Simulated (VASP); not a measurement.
## BiP: single point with PBEsol

BiP:

```
Bi P
1.0
     3.85036    0.00000    0.00000
    -1.92518    3.33451    0.00000
     0.00000    0.00000    3.74393
Bi P
1 1
Direct
  0.00000 0.00000 0.00000
  0.66667 0.33333 0.50000
```

```yaml
Program: VASP 6.6.1
Task: single point
Functional: PBEsol
Potentials_or_basis: VASP PAW PBE potentials, release 64 (Bi_d, P)
Cutoff: 520 eV
k_mesh: 10 × 10 × 8
Occupations: gaussian, width 0.05 eV
Spin: no spin polarisation
```

- Pressure: 0.0 GPa
- Band gap on the k mesh: zero (bands 10 and 11 overlap by 3.09 eV)

Levels at points of the mesh, in eV from the Fermi level:
| k point | band 8 | band 9 | band 10 | band 11 | band 12 | band 13 |
| --- | --- | --- | --- | --- | --- | --- |
| (0.00, 0.00, 0.00) | -2.69 | -1.05 | -1.05 | 2.75 | 2.75 | 3.86 |
| (0.50, 0.00, 0.00) | -2.81 | -2.07 | -0.66 | 1.95 | 2.18 | 4.15 |
| (0.00, 0.00, 0.50) | 0.24 | 0.24 | 0.95 | 1.49 | 2.45 | 2.45 |
| (0.50, 0.00, 0.50) | -5.21 | -4.99 | -0.49 | 0.50 | 2.46 | 2.54 |

Run time: 49 s on 1 thread of Intel Xeon 8481C, on a shared host, peak memory 0.2 GiB.

Caveat: the PAW data sets were made with another functional, which shifts forces and pressure a little; spin-orbit coupling is left out, which moves the levels of the heavy elements.
